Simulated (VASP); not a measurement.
# LiAl3O (P-3m1) in VASP: notebook

LiAl3O is run at these levels: PBE; tasks: single point, relaxation of cell and atoms.

Program: VASP 6.6.1. These are calculated values, not measurements. Logs are shortened: lines on timing, memory, paths and dates and some standing lists are left out, and cuts for length are marked.

## 1. The cell of the first run

The structure is trigonal, space group P-3m1 (No. 164). The conventional cell has a = 2.850 Å, b = 2.850 Å, c = 18.927 Å, α = 90.00°, β = 90.00°, γ = 120.00°. Within 3.0 Å of Li (site symmetry 3m) lie 3 O at 2.13 Å and 6 Li at 2.85 Å and 6 Al at 2.89 to 2.90 Å. Al (site symmetry -3m) has 6 O at 1.94 Å within 2.6 Å. Within 3.7 Å of Al (site symmetry 3m) lie 9 Al at 2.83 to 2.85 Å and 3 Li at 2.90 Å. Within 3.7 Å of Al (site symmetry 3m) lie 12 Al at 2.83 to 2.91 Å. Within 3.8 Å of Al (site symmetry -3m) lie 12 Al at 2.85 to 2.91 Å. O (site symmetry 3m) has 3 Al at 1.94 Å and 3 Li at 2.13 Å and 3 O at 2.62 Å within 2.7 Å.

## 2. Single point, PBE

INCAR reads:

```
PREC = Accurate
ENCUT = 520
EDIFF = 1E-7
ISMEAR = 0
SIGMA = 0.2
LREAL = F
LASPH = T
NELM = 80
ALGO = Normal
ISIF = 2
LWAVE = F
LCHARG = F
GGA = PE
NBANDS = 29
```

KPOINTS reads:

```
Automatic mesh
0
Gamma
  6 6 1
```

POSCAR reads:

```
LiAl3O
1.0
    2.8499748881      0.0000000000      0.0000000000
   -1.4249874440      2.4681506532      0.0000000000
    0.0000000000      0.0000000000     18.9270714432
Li Al O
2 6 2
Direct
    0.6666666667      0.3333333333      0.1254146931
    0.3333333333      0.6666666667      0.8745853069
    0.0000000000      0.0000000000      0.0000000000
    0.0000000000      0.0000000000      0.7483213285
    0.6666666667      0.3333333333      0.6268813446
    0.0000000000      0.0000000000      0.2516786715
    0.3333333333      0.6666666667      0.3731186554
    0.0000000000      0.0000000000      0.5000000000
    0.3333333333      0.6666666667      0.0538202157
    0.6666666667      0.3333333333      0.9461797843
```

Potentials or basis: VASP PAW PBE potentials, release 64 (Li_sv, Al, O).

Launch:

```bash
> cat potpaw_PBE.64/Li_sv/POTCAR potpaw_PBE.64/Al/POTCAR potpaw_PBE.64/O/POTCAR > POTCAR
> mpirun -np 1 vasp_std > vasp.out
```

OUTCAR:

```text
PREC = Accurate
   ENCUT = 520
   EDIFF = 1E-7
   ISMEAR = 0
   LREAL = F
   LASPH = T
   NELM = 80
   ISIF = 2
   GGA = PE

 ion  position               nearest neighbor table
   1  0.667  0.333  0.125-   9 2.13   9 2.13   9 2.13   3 2.89   3 2.89   3 2.89   6 2.90   6 2.90
                             6 2.90
   2  0.333  0.667  0.875-  10 2.13  10 2.13  10 2.13   3 2.89   3 2.89   3 2.89   4 2.90   4 2.90
                             4 2.90
   3  0.000  0.000  0.000-   9 1.94  10 1.94   9 1.94  10 1.94  10 1.94   9 1.94   1 2.89   2 2.89
                             2 2.89   1 2.89   2 2.89   1 2.89
   4  0.000  0.000  0.748-   5 2.83   5 2.83   5 2.83   2 2.90   2 2.90   2 2.90
   5  0.667  0.333  0.627-   4 2.83   4 2.83   4 2.83   8 2.91   8 2.91   8 2.91
   6  0.000  0.000  0.252-   7 2.83   7 2.83   7 2.83   1 2.90   1 2.90   1 2.90
   7  0.333  0.667  0.373-   6 2.83   6 2.83   6 2.83   8 2.91   8 2.91   8 2.91
   8  0.000  0.000  0.500-   5 2.91   7 2.91   7 2.91   5 2.91   5 2.91   7 2.91
   9  0.333  0.667  0.054-   3 1.94   3 1.94   3 1.94   1 2.13   1 2.13   1 2.13
  10  0.667  0.333  0.946-   3 1.94   3 1.94   3 1.94   2 2.13   2 2.13   2 2.13

  LATTYP: Found a hexagonal cell.
 ALAT       =     2.8499748881
 C/A-ratio  =     6.6411362157

  Lattice vectors:

 A1 = (   2.8499748881,   0.0000000000,   0.0000000000)
 A2 = (  -1.4249874440,   2.4681506532,   0.0000000000)
 A3 = (   0.0000000000,   0.0000000000,  18.9270714432)

Analysis of symmetry for initial positions (statically):
=====================================================================
 Subroutine PRICEL returns:
 Original cell was already a primitive cell.

 Routine SETGRP: Setting up the symmetry group for a
 hexagonal supercell.

 Subroutine GETGRP returns: Found 12 space group operations
 (whereof 12 operations were pure point group operations)
 out of a pool of 24 trial point group operations.

The static configuration has the point symmetry D_3d.

Analysis of symmetry for dynamics (positions and initial velocities):
=====================================================================
 Subroutine PRICEL returns:
 Original cell was already a primitive cell.

 Routine SETGRP: Setting up the symmetry group for a
 hexagonal supercell.

 Subroutine GETGRP returns: Found 12 space group operations
 (whereof 12 operations were pure point group operations)
 out of a pool of 24 trial point group operations.

The dynamic configuration has the point symmetry D_3d.

 Subroutine INISYM returns: Found 12 space group operations
[... 105 lines left out ...]
   PSTRESS=    0.0 pullay stress
   NELECT =      36.0000    total number of electrons
   NUPDOWN=      -1.0000    fix difference up-down
   EMIN   =  10.00;   EMAX   =-10.00  energy-range for DOS
   EFERMI =   0.00;   METHOD = LEGACY
   ISMEAR =     0;   SIGMA  =   0.20  broadening in eV -4-tet -1-fermi 0-gaus
   EFERMI_NEDOS =   21; number of points for ismear=-14 and -15
   IALGO  =     38    algorithm
   IMIX   =      4    mixing-type and parameters
     AMIX     =   0.40;   BMIX     =  1.00
     AMIX_MAG =   1.60;   BMIX_MAG =  1.00
  volume/ion in A,a.u.               =      13.31        89.84
  Fermi-wavevector in a.u.,A,eV,Ry     =   1.058629  2.000518 15.247975  1.120695
  Thomas-Fermi vector in A             =   2.193945
   LORBIT       =      0    0 simple, 1 ext, 2 COOP (PROOUT), +10 PAW based schemes
   GGA     = PE    functional components
   LHFCALC =     F    Hartree Fock is set to
   AEXX    =    0.0000 exact exchange contribution
   IVDW    =     0    specifies the selected vdW correction
   LEPSILON=     F    determine dielectric tensor
   LRPA    =     F    only Hartree local field effects (RPA)
 non-spin polarized calculation
 Gauss-broadening in eV      SIGMA  =   0.20
  energy-cutoff  :      520.00
  volume of cell :      133.14
 maximum number of plane-waves:      3625
 NGX is ok and might be reduce to    24
   NGX = 11   NGY = 11   NGZ = 71

 number of electron      35.9999989 magnetization

 Free energy of the ion-electron system (eV)
  ---------------------------------------------------
  ext. energy  EPLUGINS =         0.00000000
  ---------------------------------------------------
  free energy    TOTEN  =       -46.95108223 eV

  energy without entropy =      -46.87299961  energy(sigma->0) =      -46.91204092

 E-fermi :   7.3658     XC(G=0): -10.0753

 val. band max:        7.3367266215   @ k =   0.3333   0.0000   0.0000
 cond. band min:       7.3679363478   @ k =   0.3333   0.3333   0.0000
 fundamental gap:      0.0312097263
 Fermi energy:         7.3657695470

 k-point     1 :       0.0000    0.0000    0.0000
  band No.  band energies     occupation
      1     -39.6167      2.00000
      2     -39.6167      2.00000
      3     -15.5533      2.00000
      4     -13.6822      2.00000
      5      -3.4610      2.00000
      6      -2.9382      2.00000
[... 213 lines left out ...]
     28      10.9464      0.00000
     29      11.9054      0.00000

------------------------ aborting loop because EDIFF is reached ----------------------------------------

  FORCE on cell =-STRESS in cart. coord.  units (eV):
  Direction    XX          YY          ZZ          XY          YZ          ZX
  --------------------------------------------------------------------------------------
  -------------------------------------------------------------------------------------
  Total        0.2981586      0.2981586      0.3298073      0.0000000      0.0000000      0.0000000
  in kB        3.5880776      3.5880776      3.9689414      0.0000000      0.0000000      0.0000000
  external PRESSURE =       3.7150322 kB  Pullay stress =       0.0000000 kB

 VOLUME and BASIS-vectors are now :
 -----------------------------------------------------------------------------
  energy-cutoff  :      520.00
  volume of cell :      133.14
      direct lattice vectors                 reciprocal lattice vectors
     2.849974888  0.000000000  0.000000000     0.350880285  0.202580827  0.000000000
    -1.424987444  2.468150653  0.000000000     0.000000000  0.405161654  0.000000000
     0.000000000  0.000000000 18.927071443     0.000000000  0.000000000  0.052834376

 POSITION                                       TOTAL-FORCE (eV/Angst)
 -----------------------------------------------------------------------------------
      1.42499      0.82272      2.37373         0.000000      0.000000      0.071928
     -0.00000      1.64543     16.55334         0.000000     -0.000000     -0.071928
      0.00000      0.00000      0.00000         0.000000      0.000000      0.000000
      0.00000      0.00000     14.16353        -0.000000      0.000000      0.019574
      1.42499      0.82272     11.86503        -0.000000      0.000000     -0.021768
      0.00000      0.00000      4.76354         0.000000      0.000000     -0.019574
     -0.00000      1.64543      7.06204         0.000000     -0.000000      0.021768
      0.00000      0.00000      9.46354         0.000000      0.000000      0.000000
     -0.00000      1.64543      1.01866         0.000000      0.000000      0.055323
      1.42499      0.82272     17.90841        -0.000000     -0.000000     -0.055323
 -----------------------------------------------------------------------------------
    total drift:                                0.000000      0.000000      0.000000

  FREE ENERGIE OF THE ION-ELECTRON SYSTEM (eV)
  ---------------------------------------------------
  free  energy   TOTEN  =       -46.9510822263 eV

  energy  without entropy=      -46.8729996121  energy(sigma->0) =      -46.91204092
```

OSZICAR:

```text
N       E                     dE             d eps       ncg     rms          rms(c)
DAV:   1     0.167911603205E+03    0.16791E+03   -0.14981E+04   406   0.113E+03
DAV:   2    -0.278391410230E+02   -0.19575E+03   -0.18501E+03   482   0.240E+02
DAV:   3    -0.470922044949E+02   -0.19253E+02   -0.19022E+02   604   0.675E+01
DAV:   4    -0.496674364768E+02   -0.25752E+01   -0.25677E+01   660   0.155E+01
DAV:   5    -0.497164975360E+02   -0.49061E-01   -0.49035E-01   551   0.286E+00    0.102E+01
DAV:   6    -0.470812694344E+02    0.26352E+01   -0.14077E+01   503   0.156E+01    0.394E+00
DAV:   7    -0.471088208443E+02   -0.27551E-01   -0.35614E+00   509   0.563E+00    0.249E+00
DAV:   8    -0.469857303035E+02    0.12309E+00   -0.15539E+00   478   0.338E+00    0.171E+00
DAV:   9    -0.469511189797E+02    0.34611E-01   -0.19160E-01   506   0.189E+00    0.441E-01
DAV:  10    -0.469508294326E+02    0.28955E-03   -0.21184E-02   506   0.723E-01    0.219E-01
DAV:  11    -0.469510200928E+02   -0.19066E-03   -0.14531E-03   564   0.174E-01    0.160E-01
DAV:  12    -0.469510964001E+02   -0.76307E-04   -0.49780E-04   511   0.140E-01    0.302E-02
DAV:  13    -0.469510839178E+02    0.12482E-04   -0.56212E-05   490   0.367E-02    0.111E-02
DAV:  14    -0.469510828003E+02    0.11175E-05   -0.98901E-06   527   0.147E-02    0.370E-03
DAV:  15    -0.469510827497E+02    0.50593E-07   -0.13881E-06   546   0.696E-03    0.209E-03
DAV:  16    -0.469510823127E+02    0.43694E-06   -0.54872E-07   482   0.346E-03    0.713E-04
DAV:  17    -0.469510822263E+02    0.86401E-07   -0.33706E-08   283   0.106E-03
   1 F= -.46951082E+02 E0= -.46912041E+02  d E =-.780826E-01
```

Wall time 25 s (1 thread of AMD EPYC 9R45 (Zen 5), shared host); peak memory 0.24 GiB.

Results:

* Free energy: -46.9511 eV
* Largest force: 0.072 eV/Å
* Band gap on the k mesh: zero (bands 18 and 19 overlap by 2.45 eV)

Forces on the atoms (eV/Å):
```
Li   0.000  0.000  0.072
Li   0.000  0.000 -0.072
Al   0.000  0.000  0.000
Al   0.000  0.000  0.020
Al   0.000  0.000 -0.022
Al   0.000  0.000 -0.020
Al   0.000  0.000  0.022
Al   0.000  0.000  0.000
O    0.000  0.000  0.055
O    0.000  0.000 -0.055
```

Caveat: the k points lie up to 0.42 Å⁻¹ apart, too coarse for converged energies and pressures of a metal; the cutoff is under 1.25 times the usual one of these potentials, so pressure, stress and relaxed cells hold a basis-set (Pulay) error.

## 3. Relaxation of cell and atoms, PBE

This run uses another cell than the first one, of 12.94 Å³/atom.

INCAR reads:

```
SYSTEM = LiAl3O
PREC = Accurate
ENCUT = 600
EDIFF = 1E-6
ISMEAR = 0
SIGMA = 0.2
LREAL = .False.
LASPH = .True.
NELM = 100
ALGO = Normal
ISIF = 3
LWAVE = .False.
LCHARG = .False.
GGA = PE
IBRION = 2
NSW = 36
EDIFFG = -0.08
```

KPOINTS reads:

```
Automatic mesh
0
Gamma
  6 6 1
  0 0 0
```

POSCAR reads:

```
LiAl3O
1.0
    2.8500000000      0.0000000000      0.0000000000
   -1.4250000000      2.4681724000      0.0000000000
    0.0000000000      0.0000000000     18.4000000000
Li Al O
2 6 2
Direct
    0.6666666700      0.3333333300      0.1250000000
    0.3333333300      0.6666666700      0.8750000000
    0.0000000000      0.0000000000      0.0000000000
    0.0000000000      0.0000000000      0.7500000000
    0.6666666700      0.3333333300      0.6250000000
    0.0000000000      0.0000000000      0.2500000000
    0.3333333300      0.6666666700      0.3750000000
    0.0000000000      0.0000000000      0.5000000000
    0.3333333300      0.6666666700      0.0540000000
    0.6666666700      0.3333333300      0.9460000000
```

Potentials or basis: VASP PAW PBE potentials, release 64 (Li_sv, Al, O).

Launch:

```bash
> cat potpaw_PBE.64/Li_sv/POTCAR potpaw_PBE.64/Al/POTCAR potpaw_PBE.64/O/POTCAR > POTCAR
> mpirun -np 1 vasp_std > vasp.out
```

OUTCAR:

```text
SYSTEM = LiAl3O
   PREC = Accurate
   ENCUT = 600
   EDIFF = 1E-6
   ISMEAR = 0
   LREAL = .False.
   LASPH = .True.
   NELM = 100
   ISIF = 3
   GGA = PE
   IBRION = 2
   NSW = 36
   EDIFFG = -0.08

 ion  position               nearest neighbor table
   1  0.667  0.333  0.125-   9 2.10   9 2.10   9 2.10   3 2.83   6 2.83   3 2.83   6 2.83   3 2.83
                             6 2.83
   2  0.333  0.667  0.875-  10 2.10  10 2.10  10 2.10   3 2.83   4 2.83   4 2.83   3 2.83   4 2.83
                             3 2.83
   3  0.000  0.000  0.000-   9 1.92  10 1.92   9 1.92  10 1.92  10 1.92   9 1.92   1 2.83   2 2.83
                             2 2.83   1 2.83   2 2.83   1 2.83
   4  0.000  0.000  0.750-   2 2.83   5 2.83   2 2.83   5 2.83   5 2.83   2 2.83
   5  0.667  0.333  0.625-   4 2.83   8 2.83   4 2.83   8 2.83   4 2.83   8 2.83
   6  0.000  0.000  0.250-   1 2.83   7 2.83   7 2.83   1 2.83   1 2.83   7 2.83
   7  0.333  0.667  0.375-   6 2.83   8 2.83   6 2.83   8 2.83   6 2.83   8 2.83
   8  0.000  0.000  0.500-   5 2.83   7 2.83   7 2.83   5 2.83   5 2.83   7 2.83
   9  0.333  0.667  0.054-   3 1.92   3 1.92   3 1.92   1 2.10   1 2.10   1 2.10
  10  0.667  0.333  0.946-   3 1.92   3 1.92   3 1.92   2 2.10   2 2.10   2 2.10

  LATTYP: Found a hexagonal cell.
 ALAT       =     2.8500000000
 C/A-ratio  =     6.4561403509

  Lattice vectors:

 A1 = (   2.8500000000,   0.0000000000,   0.0000000000)
 A2 = (  -1.4250000000,   2.4681724000,   0.0000000000)
 A3 = (   0.0000000000,   0.0000000000,  18.4000000000)

[... 166 lines left out ...]
 number of electron      35.9999994 magnetization

 Free energy of the ion-electron system (eV)
  ---------------------------------------------------
  ext. energy  EPLUGINS =         0.00000000
  ---------------------------------------------------
  free energy    TOTEN  =       -46.87373982 eV

  energy without entropy =      -46.78253469  energy(sigma->0) =      -46.82813725

------------------------ aborting loop because EDIFF is reached ----------------------------------------

  FORCE on cell =-STRESS in cart. coord.  units (eV):
  Direction    XX          YY          ZZ          XY          YZ          ZX
  --------------------------------------------------------------------------------------
  -------------------------------------------------------------------------------------
  Total        1.1453941      1.1453941      4.5041024      0.0000000      0.0000000      0.0000000
  in kB       14.1784042     14.1784042     55.7545941      0.0000000      0.0000000      0.0000000
  external PRESSURE =      28.0371342 kB  Pullay stress =       0.0000000 kB
[... 163 lines left out ...]
--------------------------------------- Ionic step        5  -------------------------------------------

 number of electron      35.9999993 magnetization

 Free energy of the ion-electron system (eV)
  ---------------------------------------------------
  ext. energy  EPLUGINS =         0.00000000
  ---------------------------------------------------
  free energy    TOTEN  =       -46.95368189 eV

  energy without entropy =      -46.87593099  energy(sigma->0) =      -46.91480644

 E-fermi :   7.3145     XC(G=0): -10.0653

 val. band max:        7.3051934764   @ k =   0.3333   0.3333   0.0000
 cond. band min:       7.3210473234   @ k =   0.3333  -0.0000   0.0000
 fundamental gap:      0.0158538471
 Fermi energy:         7.3144991610

 k-point     1 :       0.0000    0.0000    0.0000
  band No.  band energies     occupation
      1     -39.6222      2.00000
      2     -39.6222      2.00000
      3     -15.4895      2.00000
      4     -13.6407      2.00000
      5      -3.4889      2.00000
      6      -2.9390      2.00000
[... 215 lines left out ...]
  FREE ENERGIE OF THE ION-ELECTRON SYSTEM (eV)
  ---------------------------------------------------
  free  energy   TOTEN  =       -46.9536818923 eV

  energy  without entropy=      -46.8759309852  energy(sigma->0) =      -46.91480644

 reached required accuracy - stopping structural energy minimisation
```

OSZICAR:

```text
N       E                     dE             d eps       ncg     rms          rms(c)
DAV:   1     0.190369448494E+03    0.19037E+03   -0.16889E+04   336   0.153E+03
DAV:   2    -0.252567927380E+02   -0.21563E+03   -0.20551E+03   424   0.298E+02
DAV:   3    -0.483505614682E+02   -0.23094E+02   -0.22946E+02   520   0.830E+01
[... 46 lines left out ...]
DAV:   4    -0.469537873505E+02    0.49630E-03   -0.35628E-03   384   0.226E-01    0.485E-02
DAV:   5    -0.469536930352E+02    0.94315E-04   -0.43243E-04   416   0.119E-01    0.160E-02
DAV:   6    -0.469536853191E+02    0.77162E-05   -0.60206E-05   440   0.445E-02    0.950E-03
DAV:   7    -0.469536821142E+02    0.32048E-05   -0.12296E-05   496   0.212E-02    0.323E-03
DAV:   8    -0.469536818923E+02    0.22196E-06   -0.19609E-06   336   0.850E-03
   5 F= -.46953682E+02 E0= -.46914806E+02  d E =-.185569E-01
```

CONTCAR:

```text
LiAl3O
   1.00000000000000
     2.8510410902717584   -0.0000000000000000    0.0000000000000000
    -1.4255205451358792    2.4690740106222551   -0.0000000000000000
     0.0000000000000000   -0.0000000000000000   18.9717418842783836
  Li              Al              O
     2     6     2
Direct
     0.6666666699999979    0.3333333300000021    0.1258991281824270
     0.3333333300000021    0.6666666699999979    0.8741008718175731
     0.0000000000000000    0.0000000000000000    0.0000000000000000
     1.0000000000000000    1.0000000000000000    0.7489377326942367
     0.6666666699999979    0.3333333300000021    0.6263254657848030
     0.0000000000000000    0.0000000000000000    0.2510622673057633
     0.3333333300000021    0.6666666699999979    0.3736745342151970
     0.0000000000000000    0.0000000000000000    0.5000000000000000
     0.3333333300000021    0.6666666699999979    0.0539035586179056
     0.6666666699999979    0.3333333300000021    0.9460964413820943

  0.00000000E+00  0.00000000E+00  0.00000000E+00
  0.00000000E+00  0.00000000E+00  0.00000000E+00
  0.00000000E+00  0.00000000E+00  0.00000000E+00
  0.00000000E+00  0.00000000E+00  0.00000000E+00
  0.00000000E+00  0.00000000E+00  0.00000000E+00
  0.00000000E+00  0.00000000E+00  0.00000000E+00
  0.00000000E+00  0.00000000E+00  0.00000000E+00
  0.00000000E+00  0.00000000E+00  0.00000000E+00
  0.00000000E+00  0.00000000E+00  0.00000000E+00
  0.00000000E+00  0.00000000E+00  0.00000000E+00
```

Wall time 67 s (1 thread of AMD EPYC 9R45 (Zen 5), shared host); peak memory 0.25 GiB.

Results:

| Quantity | Value |
| --- | --- |
| Free energy | -46.9537 eV |
| Relaxed volume | 13.36 Å³/atom |
| Relaxed cell | a = 2.851 Å, b = 2.851 Å, c = 18.972 Å, α = 90.00°, β = 90.00°, γ = 120.00° |
| Space group after relaxing (to 0.1 Å) | P-3m1 (No. 164) |
| Energy gained by relaxing | 8.0 meV/atom |
| Ionic steps | 5 |
| Pressure after relaxing | -0.1 GPa |
| Largest force after relaxing | 0.072 eV/Å |
| Band gap on the k mesh | zero (bands 18 and 19 overlap by 2.44 eV) |

Forces on the atoms (eV/Å):
```
Li   0.000  0.000 -0.006
Li   0.000  0.000  0.006
Al   0.000  0.000  0.000
Al   0.000  0.000 -0.072
Al   0.000  0.000  0.050
Al   0.000  0.000  0.072
Al   0.000  0.000 -0.050
Al   0.000  0.000  0.000
O    0.000  0.000  0.004
O    0.000  0.000 -0.004
```

The path:
```csv
step,energy change (eV),largest force (eV/Å),pressure (GPa),volume (Å³)
1,0.0000,0.3649,2.80,129.43
2,-0.0611,0.3564,-0.63,133.71
3,-0.0614,0.3128,-0.42,133.43
4,-0.0774,0.1131,-0.23,133.51
5,-0.0799,0.0718,-0.10,133.55
```

Final structure:
```
Li Al O
1.0
     2.85104    0.00000    0.00000
    -1.42552    2.46907    0.00000
     0.00000    0.00000   18.97174
Li Al O
2 6 2
Direct
  0.66667 0.33333 0.12590
  0.33333 0.66667 0.87410
  0.00000 0.00000 0.00000
  0.00000 0.00000 0.74894
  0.66667 0.33333 0.62633
  0.00000 0.00000 0.25106
  0.33333 0.66667 0.37367
  0.00000 0.00000 0.50000
  0.33333 0.66667 0.05390
  0.66667 0.33333 0.94610
```

Caveat: the k points lie up to 0.42 Å⁻¹ apart in the final cell, too coarse for converged energies and pressures of a metal; the cutoff is under 1.25 times the usual one of these potentials, so pressure, stress and relaxed cells hold a basis-set (Pulay) error; the relaxation stopped at a loose force limit of 0.08 eV/Å, so its end isn't a converged minimum.

The gap in the log of VASP goes by the Fermi energy; the results here count the filled bands.